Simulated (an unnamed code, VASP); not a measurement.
Two plane-wave programs on Rb2Ag3

```
CELL_PARAMETERS angstrom
5.56049 0.00000 0.00000
0.00000 5.56049 0.00000
0.00000 0.00000 5.56049
ATOMIC_POSITIONS crystal
Rb 0.00000 0.00000 0.00000
Rb 0.50000 0.50000 0.50000
Ag 0.50000 0.00000 0.00000
Ag 0.00000 0.50000 0.00000
Ag 0.00000 0.00000 0.50000
```

Alike in both runs: task relaxation of cell and atoms; functional PBE; k mesh 4 × 4 × 4; occupations gaussian, width 0.1 eV; no spin polarisation.

|  | VASP | unnamed code |
| --- | --- | --- |
| version | VASP 6.6.1 | unnamed code |
| potentials or method | VASP PAW PBE potentials, release 64 (Rb_sv, Ag), cutoff 500 eV | scalar-relativistic, plane waves, PAW |
| valence electrons in the cell | 51 | 75 |

```tsv
	VASP	unnamed code	unnamed code less VASP
gap on the k mesh at the Fermi level, each at its own relaxed structure (eV)	none	none	-
relaxed volume (Å³/atom)	52.81	54.11	+1.303
relaxed length of the cell vector where the two differ most in proportion (Å)	6.415	6.468	+0.0523
```

A gap of «none» marks a metal or a gap that the smearing closes. VASP's potentials hold 51 valence electrons a cell and the unnamed code's 75, so a difference there can come from the potentials and not from the codes.

Noted on VASP's run: the volume moved by over 15 %.

Cost of the runs:

- unnamed code: 38 s of wall time on 1 thread of an Arm Neoverse V2, started by `dft run input.yaml --threads 1 --pin off --max-ram 2048MiB --backend cpu --events-out ev --progress --plain --runs-dir out`.

Each run was timed once on a host shared with other jobs, which can slow it. The unnamed code's time covers its whole relaxation, of 8 steps. The unnamed code was a development build. These times show the scale of the cost.
